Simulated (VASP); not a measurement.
# PbS (Cmcm) in VASP: a series of runs

PbS is run at these levels: LDA; tasks: relaxation of cell and atoms.

Program: VASP 6.6.1. These are calculated values, not measurements. Logs are shortened: lines on timing, memory, paths and dates and some standing lists are left out, and cuts for length are marked.

**1. The cell of the first run**

The structure is orthorhombic, space group Cmcm (No. 63). The conventional cell has a = 4.160 Å, b = 11.983 Å, c = 4.279 Å, α = 90.00°, β = 90.00°, γ = 90.00°. Pb (site symmetry m2m) has 5 S at 2.69 to 2.99 Å within 3.5 Å. S (site symmetry m2m) has 5 Pb at 2.69 to 2.99 Å within 3.5 Å.

**2. Relaxation of cell and atoms, LDA, target pressure 10 GPa, at which the enthalpy is minimised**

The input, INCAR:

```
  ALGO = Normal
  EDIFF = 1E-7
  EDIFFG = -0.01
  ENCUT = 500
  GGA_COMPAT = F
  IBRION = 2
  ISIF = 3
  ISMEAR = 0
  LASPH = T
  LCHARG = F
  LREAL = F
  LWAVE = F
  NELM = 120
  NELMIN = 4
  NSW = 80
  PREC = Accurate
  PSTRESS = 100.0
  SIGMA = 0.01
```

The input, KPOINTS:

```
k-points
0
Gamma
  6 6 6
```

The input, POSCAR:

```
PbS
1.0
    2.0799500000     -5.9913000000      0.0000000000
    2.0799500000      5.9913000000      0.0000000000
    0.0000000000      0.0000000000      4.2793200000
Pb S
2 2
Direct
    0.8694400000      0.1305600000      0.7500000000
    0.1305600000      0.8694400000      0.2500000000
    0.6452000000      0.3548000000      0.7500000000
    0.3548000000      0.6452000000      0.2500000000
```

Potentials or basis: VASP PAW LDA potentials, release 64 (Pb_d, S).

Launch:

```sh
cat potpaw_LDA.64/Pb_d/POTCAR potpaw_LDA.64/S/POTCAR > POTCAR
mpirun -np 1 vasp_std > vasp.out
```

OUTCAR:

```text
EDIFF = 1E-7
   EDIFFG = -0.01
   ENCUT = 500
   IBRION = 2
   ISIF = 3
   ISMEAR = 0
   LASPH = T
   LREAL = F
   NELM = 120
   NELMIN = 4
   NSW = 80
   PREC = Accurate
   PSTRESS = 100.0

 ion  position               nearest neighbor table
   1  0.869  0.131  0.750-   3 2.69   4 2.99   4 2.99   4 2.99   4 2.99   2 3.79   2 3.79   2 4.13
                             2 4.13   2 4.13   2 4.13
   2  0.131  0.869  0.250-   4 2.69   3 2.99   3 2.99   3 2.99   3 2.99   1 3.79   1 3.79   1 4.13
                             1 4.13   1 4.13   1 4.13
   3  0.645  0.355  0.750-   1 2.69   2 2.99   2 2.99   2 2.99   2 2.99
   4  0.355  0.645  0.250-   2 2.69   1 2.99   1 2.99   1 2.99   1 2.99

  LATTYP: Found a base centered orthorhombic cell.
 ALAT       =     4.1599000000
 B/A-ratio  =     2.8805019351
 C/A-ratio  =     1.0287074209

  Lattice vectors:

 A1 = (   2.0799500000,  -5.9913000000,   0.0000000000)
 A2 = (   2.0799500000,   5.9913000000,   0.0000000000)
 A3 = (   0.0000000000,   0.0000000000,   4.2793200000)

Analysis of symmetry for initial positions (statically):
=====================================================================
 Subroutine PRICEL returns:
 Original cell was already a primitive cell.

 Routine SETGRP: Setting up the symmetry group for a
 base centered orthorhombic supercell.

 Subroutine GETGRP returns: Found  8 space group operations
 (whereof  4 operations were pure point group operations)
 out of a pool of  8 trial point group operations.

The static configuration has the point symmetry C_2h.
 The point group associated with its full space group is D_2h.

Analysis of symmetry for dynamics (positions and initial velocities):
=====================================================================
 Subroutine PRICEL returns:
 Original cell was already a primitive cell.

 Routine SETGRP: Setting up the symmetry group for a
 base centered orthorhombic supercell.

 Subroutine GETGRP returns: Found  8 space group operations
 (whereof  4 operations were pure point group operations)
 out of a pool of  8 trial point group operations.

The dynamic configuration has the point symmetry C_2h.
 The point group associated with its full space group is D_2h.

 Subroutine INISYM returns: Found  8 space group operations
 (whereof  4 operations are pure point group operations),
 and found     1 'primitive' translations

----------------------------------------------------------------------------------------

                                     Primitive cell

  volume of cell :     106.6544

  direct lattice vectors                    reciprocal lattice vectors
     2.079950000 -5.991300000  0.000000000     0.240390394 -0.083454342  0.000000000
     2.079950000  5.991300000  0.000000000     0.240390394  0.083454342  0.000000000
     0.000000000  0.000000000  4.279320000     0.000000000  0.000000000  0.233681987

  length of vectors
     6.342071246  6.342071246  4.279320000     0.254464474  0.254464474  0.233681987

  position of ions in fractional coordinates (direct lattice)
     0.869440000  0.130560000  0.750000000
     0.130560000  0.869440000  0.250000000
     0.645200000  0.354800000  0.750000000
     0.354800000  0.645200000  0.250000000

  ion indices of the primitive-cell ions
   primitive index   ion index
                 1           1
                 2           2
                 3           3
                 4           4

----------------------------------------------------------------------------------------

 KPOINTS: k-points

Automatic generation of k-mesh.
 Grid dimensions read from file:
 generate k-points for:    6    6    6

 Generating k-lattice:

  Cartesian coordinates                     Fractional coordinates (reciprocal lattice)
     0.040065066 -0.013909057  0.000000000     0.166666667 -0.000000000  0.000000000
     0.040065066  0.013909057  0.000000000    -0.000000000  0.166666667  0.000000000
     0.000000000  0.000000000  0.038946998     0.000000000  0.000000000  0.166666667

  Length of vectors
     0.042410746  0.042410746  0.038946998

  Shift w.r.t. Gamma in fractional coordinates (k-lattice)
     0.000000000  0.000000000  0.000000000

 Subroutine IBZKPT returns following result:
 ===========================================

 Found     52 irreducible k-points:

 Following reciprocal coordinates:
            Coordinates               Weight
  0.000000  0.000000  0.000000      1.000000
  0.166667 -0.000000  0.000000      4.000000
  0.333333 -0.000000  0.000000      4.000000
  0.500000  0.000000  0.000000      2.000000
  0.166667  0.166667  0.000000      2.000000
  0.333333  0.166667  0.000000      4.000000
[... 16 lines left out ...]
  0.333333  0.333333  0.166667      4.000000
  0.500000  0.333333  0.166667      8.000000
 [... further k-points ...]
   k-points           NKPTS =     52   k-points in BZ     NKDIM =     52   number of bands    NBANDS=     24
   number of dos      NEDOS =    301   number of ions     NIONS =      4
   total plane-waves  NPLWV =  73728
   dimension x,y,z NGX =    48 NGY =   48 NGZ =   32
   dimension x,y,z NGXF=    96 NGYF=   96 NGZF=   64
   ions per type =               2   2
   NGX,Y,Z   is equivalent  to a cutoff of  12.58, 12.58, 12.43 a.u.
   NGXF,Y,Z  is equivalent  to a cutoff of  25.16, 25.16, 24.86 a.u.
 SYSTEM =  unknown system
   PREC   = accura    normal or accurate (medium, high low for compatibility)
   ISTART =      0    job   : 0-new  1-cont  2-samecut
   ICHARG =      2    charge: 1-file 2-atom 10-const
   ISPIN  =      1    spin polarized calculation?
   LNONCOLLINEAR =      F non collinear calculations
   LSORBIT =      F    spin-orbit coupling
   LASPH  =      T    aspherical Exc in radial PAW
   ENCUT  =  500.0 eV  36.75 Ry    6.06 a.u.  11.56 11.56  7.80*2*pi/ulx,y,z
   NELM   =    120;   NELMIN=  4; NELMDL= -5     # of ELM steps
   EDIFF  = 0.1E-06   stopping-criterion for ELM
   LREAL  =      F    real-space projection
   EDIFFG = -.1E-01   stopping-criterion for IOM
   NSW    =     80    number of steps for IOM
   IBRION =      2    ionic relax: 0-MD 1-quasi-New 2-CG
   NFREE  =      1    steps in history (QN), initial steepest desc. (CG)
   ISIF   =      3    stress and relaxation
   ISYM   =      2    0-nonsym 1-usesym 2-fastsym
   POTIM  = 0.5000    time-step for ionic-motion
   TEBEG  =    0.0;   TEEND  =   0.0 temperature during run
   PSTRESS=  100.0 pullay stress
   NELECT =      40.0000    total number of electrons
   NUPDOWN=      -1.0000    fix difference up-down
   EMIN   =  10.00;   EMAX   =-10.00  energy-range for DOS
   EFERMI =   0.00;   METHOD = LEGACY
   ISMEAR =     0;   SIGMA  =   0.01  broadening in eV -4-tet -1-fermi 0-gaus
   EFERMI_NEDOS =   21; number of points for ismear=-14 and -15
   IALGO  =     38    algorithm
   IMIX   =      4    mixing-type and parameters
     AMIX     =   0.40;   BMIX     =  1.00
     AMIX_MAG =   1.60;   BMIX_MAG =  1.00
  volume/ion in A,a.u.               =      26.66       179.93
  Fermi-wavevector in a.u.,A,eV,Ry     =   1.180598  2.231006 18.963948  1.393811
  Thomas-Fermi vector in A             =   2.316887
   LORBIT       =      0    0 simple, 1 ext, 2 COOP (PROOUT), +10 PAW based schemes
   GGA     = CA    functional components
   LHFCALC =     F    Hartree Fock is set to
   AEXX    =    0.0000 exact exchange contribution
   IVDW    =     0    specifies the selected vdW correction
   LEPSILON=     F    determine dielectric tensor
   LRPA    =     F    only Hartree local field effects (RPA)
 conjugate gradient relaxation of ions
 non-spin polarized calculation
 Gauss-broadening in eV      SIGMA  =   0.01
  energy-cutoff  :      500.00
  volume of cell :      106.65
 maximum number of plane-waves:      2732
 NGX is ok and might be reduce to    48

--------------------------------------- Ionic step        1  -------------------------------------------

 number of electron      40.0000007 magnetization

 Free energy of the ion-electron system (eV)
  ---------------------------------------------------
  ext. energy  EPLUGINS =         0.00000000
  ---------------------------------------------------
  free energy    TOTEN  =       -19.77752749 eV

  energy without entropy =      -19.77752749  energy(sigma->0) =      -19.77752749

 E-fermi :   4.7190     XC(G=0):  -9.9278

 val. band max:        4.6675325721   @ k =   0.5000   0.5000   0.3333
 cond. band min:       5.7394976848   @ k =   0.5000   0.5000   0.0000
 fundamental gap:      1.0719651127
 Fermi energy:         4.7189570247

 k-point     1 :       0.0000    0.0000    0.0000
  band No.  band energies     occupation
      1     -11.6502      2.00000
      2     -11.5483      2.00000
      3     -11.5371      2.00000
      4     -11.5366      2.00000
      5     -11.5027      2.00000
      6     -11.5000      2.00000
[... 637 lines left out ...]
     23       8.4486      0.00000
     24       8.8470      0.00000

 [... further k-points ...]

------------------------ aborting loop because EDIFF is reached ----------------------------------------

  FORCE on cell =-STRESS in cart. coord.  units (eV):
  Direction    XX          YY          ZZ          XY          YZ          ZX
  --------------------------------------------------------------------------------------
  -------------------------------------------------------------------------------------
  Total       -2.3840041     -2.0259591     -2.5528728      0.0000000      0.0000000      0.0000000
  in kB      -35.8128486    -30.4342445    -38.3496175      0.0000000      0.0000000      0.0000000
  external PRESSURE =    -134.8655702 kB  Pullay stress =     100.0000000 kB
[... 103 lines left out ...]
  energy  without entropy=      -19.5614247930  energy(sigma->0) =      -19.56142479

  enthalpy is  TOTEN    =       -13.9908170259 eV   P V=        5.5706077671

[... ionic steps 4 to 20 ...]

--------------------------------------- Ionic step       21  -------------------------------------------

 number of electron      39.9999998 magnetization

------------------------ aborting loop because EDIFF is reached ----------------------------------------
[... 75 lines left out ...]
--------------------------------------- Ionic step       23  -------------------------------------------

 number of electron      39.9999998 magnetization

 Free energy of the ion-electron system (eV)
  ---------------------------------------------------
  ext. energy  EPLUGINS =         0.00000000
  ---------------------------------------------------
  free energy    TOTEN  =       -19.55207034 eV

  energy without entropy =      -19.55207034  energy(sigma->0) =      -19.55207034

 E-fermi :   7.9840     XC(G=0): -11.0724

 val. band max:        7.9148627998   @ k =   0.5000   0.5000   0.3333
 cond. band min:       8.6621889447   @ k =   0.5000   0.5000   0.3333
 fundamental gap:      0.7473261449
 Fermi energy:         7.9840263958

 k-point     1 :       0.0000    0.0000    0.0000
  band No.  band energies     occupation
      1      -9.2048      2.00000
      2      -9.0266      2.00000
      3      -8.9700      2.00000
      4      -8.8800      2.00000
      5      -8.8463      2.00000
      6      -8.8185      2.00000
[... 637 lines left out ...]
     23      11.5800      0.00000
     24      11.8529      0.00000

 [... further k-points ...]

------------------------ aborting loop because EDIFF is reached ----------------------------------------

  FORCE on cell =-STRESS in cart. coord.  units (eV):
  Direction    XX          YY          ZZ          XY          YZ          ZX
  --------------------------------------------------------------------------------------
  -------------------------------------------------------------------------------------
  Total        5.2735853      5.2922850      5.2800522      0.0000000     -0.0000000      0.0000000
  in kB       99.8219901    100.1759504     99.9444009      0.0000000     -0.0000000      0.0000000
  external PRESSURE =      -0.0192195 kB  Pullay stress =     100.0000000 kB
[... 23 lines left out ...]
  energy  without entropy=      -19.5520703376  energy(sigma->0) =      -19.55207034

  enthalpy is  TOTEN    =       -14.2690807943 eV   P V=        5.2829895433

 reached required accuracy - stopping structural energy minimisation
```

It took 45 min on 1 thread of Oxide Virtual Turin-like, shared host; peak memory 0.26 GiB.

Results:

| Item | Value |
| --- | --- |
| Free energy | -19.5521 eV |
| Relaxed volume | 21.16 Å³/atom |
| Relaxed cell | a = 5.679 Å, b = 5.679 Å, c = 4.089 Å, α = 90.00°, β = 90.00°, γ = 140.07° |
| Space group after relaxing (to 0.1 Å) | Cmcm (No. 63) |
| Energy change on relaxing (the run minimises the enthalpy) | +56.4 meV/atom |
| Ionic steps | 23 |
| Pressure after relaxing | 10.0 GPa |
| Largest force after relaxing | 0.005 eV/Å |
| Band gap on the k mesh | 0.75 eV |

Forces in eV/Å, atoms in the order of the input:
```
Pb   0.000  0.005  0.000
Pb   0.000 -0.005  0.000
S    0.000 -0.003  0.000
S    0.000  0.003  0.000
```

Step by step:
```csv
step,energy change (eV),largest force (eV/Å),pressure (GPa),volume (Å³)
1,0.0000,0.1013,-3.49,106.65
2,1.8983,3.0007,32.78,75.62
3,0.2161,1.2150,9.41,89.25
4,0.2382,1.2520,9.84,88.89
5,0.2227,0.6683,10.17,86.80
6,0.3207,0.1242,11.38,84.51
7,0.2344,0.3156,9.64,84.78
8,0.2346,0.3093,9.65,84.78
9,0.2532,0.0709,10.50,84.30
10,0.2558,0.0833,10.59,84.26
11,0.2111,0.0911,9.77,84.93
12,0.2094,0.0914,9.73,84.96
13,0.2125,0.0697,9.83,84.89
14,0.2160,0.0512,9.91,84.82
15,0.2179,0.0426,9.96,84.79
16,0.2244,0.0476,10.07,84.67
17,0.2314,0.0526,10.18,84.56
18,0.2189,0.0112,9.86,84.75
19,0.2213,0.0190,9.92,84.71
20,0.2272,0.0137,10.02,84.62
21,0.2275,0.0141,10.02,84.61
22,0.2268,0.0113,10.02,84.62
23,0.2255,0.0053,10.00,84.64
```

Final structure:
```cif
data_structure
_symmetry_space_group_name_H-M 'P 1'
_symmetry_Int_Tables_number 1
_cell_length_a 5.6788
_cell_length_b 5.6788
_cell_length_c 4.0893
_cell_angle_alpha 90.000
_cell_angle_beta 90.000
_cell_angle_gamma 140.071
_cell_volume 84.64
loop_
_atom_site_label
_atom_site_type_symbol
_atom_site_fract_x
_atom_site_fract_y
_atom_site_fract_z
_atom_site_occupancy
Pb1 Pb 0.88046 0.11954 0.75000 1
Pb2 Pb 0.11954 0.88046 0.25000 1
S1 S 0.63426 0.36574 0.75000 1
S2 S 0.36574 0.63426 0.25000 1
```

Levels at points of the mesh, in eV from the valence-band top:
| k point | band 16 | band 17 | band 18 | band 19 | band 20 | band 21 | band 22 | band 23 | band 24 |
| --- | --- | --- | --- | --- | --- | --- | --- | --- | --- |
| (0.00, 0.00, 0.00) | -4.54 | -3.16 | -2.91 | -2.40 | -1.41 | 3.98 | 4.13 | 4.94 | 5.38 |
| (0.50, 0.00, 0.00) | -3.03 | -2.36 | -1.88 | -0.81 | -0.68 | 0.93 | 0.98 | 1.46 | 2.83 |
| (0.50, 0.50, 0.00) | -3.68 | -3.43 | -2.06 | -1.67 | -1.28 | 0.81 | 4.09 | 4.10 | 4.12 |
| (0.00, 0.00, 0.50) | -4.30 | -1.81 | -1.81 | -0.14 | -0.14 | 1.18 | 1.18 | 2.09 | 2.09 |
| (0.50, 0.00, 0.50) | -5.67 | -4.89 | -4.89 | -1.98 | -1.98 | 2.85 | 2.85 | 5.79 | 5.79 |
| (0.50, 0.50, 0.50) | -2.07 | -1.56 | -1.56 | -1.03 | -1.03 | 1.65 | 1.65 | 3.03 | 3.03 |

Caveat: the cell is relaxed towards a set pressure, so the run minimises the enthalpy, not the energy; the volume moved by over 15 % at a fixed basis, so the end points are rough; spin-orbit coupling is left out, which moves the levels of the heavy elements.

[end of part 1 of 2]
